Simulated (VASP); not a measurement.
Here is a VASP 6.6.1 calculation.

File INCAR:

```
PREC = Accurate ; ENCUT = 600
EDIFF = 1E-7 ; ISMEAR = 0
SIGMA = 0.1 ; LREAL = F
LASPH = T ; NELM = 80
ALGO = Normal ; ISIF = 4
LWAVE = F ; LCHARG = F
GGA = PS ; IBRION = 2
NSW = 50 ; EDIFFG = -0.01
```

KPOINTS

```
Automatic mesh
0
Gamma
  12 12 6
```

The input POSCAR:

```
V2N3
1.0
    2.7517064322      0.0000000000      0.0000000000
   -1.3758532161      2.3830476740      0.0000000000
    0.0000000000      0.0000000000      6.1337601344
V N
2 3
Direct
    0.6666666667      0.3333333333      0.3021155178
    0.3333333333      0.6666666667      0.6978844822
    0.0000000000      0.0000000000      0.5000000000
    0.0000000000      0.0000000000      0.1074399109
    0.0000000000      0.0000000000      0.8925600891
```

Potentials or basis: VASP PAW PBE potentials, release 64 (V_sv, N).

Run with:

```sh
$ cat potpaw_PBE.64/V_sv/POTCAR potpaw_PBE.64/N/POTCAR > POTCAR
$ mpirun -np 1 vasp_std > vasp.out
```

Q: What does it give for the band gap on the k mesh?

A: Zero (an odd number of electrons rules out a gap without spin polarisation).

Final structure:
```
V N
1.0
     2.74584    0.00000    0.00000
    -1.37292    2.37797    0.00000
     0.00000    0.00000    6.15998
V N
2 3
Direct
  0.66667 0.33333 0.30216
  0.33333 0.66667 0.69784
  0.00000 0.00000 0.50000
  0.00000 0.00000 0.10764
  0.00000 0.00000 0.89236
```

Caveat: the run has no spin polarisation. With open d or f shells a metallic result of PBEsol can be an artefact of self-interaction; +U or a hybrid may open a gap.

Timing: the PBEsol cell relaxation behind this (5 atoms in its input) took 11 min of wall time on one MPI rank of Intel Xeon 8259CL. The host was shared with other jobs, which can slow a run.
